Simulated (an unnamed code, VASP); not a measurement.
## One calculation of Rh, two programs

```
Rh
1.0
     1.33652    0.77164    2.18257
    -1.33652    0.77164    2.18257
     0.00000   -1.54328    2.18257
Rh
1
Direct
  0.00000 0.00000 0.00000
```

Alike in both runs: functional PBEsol; k mesh 9 × 9 × 9; occupations gaussian, width 0.1 eV; no spin polarisation.

The unnamed code relaxed the structure, and its values are those at the end. VASP's run is a single point on that final structure, the one shown.

```csv
,VASP,unnamed code
version,VASP 6.6.1,unnamed code
potentials or method,"VASP PAW PBE potentials, release 64 (Rh_pv), cutoff 500 eV","scalar-relativistic, plane waves, PAW"
valence electrons in the cell,15,17
```

|  | VASP | unnamed code | unnamed code less VASP |
| --- | --- | --- | --- |
| gap on the k mesh at the Fermi level (eV) | none | none | - |
| pressure (GPa) | -0.1 | 0.0 | +0.04 |

VASP's potentials were made for PBE, not for PBEsol. A gap of «none» marks a metal or a gap that the smearing closes. VASP's potentials hold 15 valence electrons a cell and the unnamed code's 17, so a difference there can come from the potentials and not from the codes.
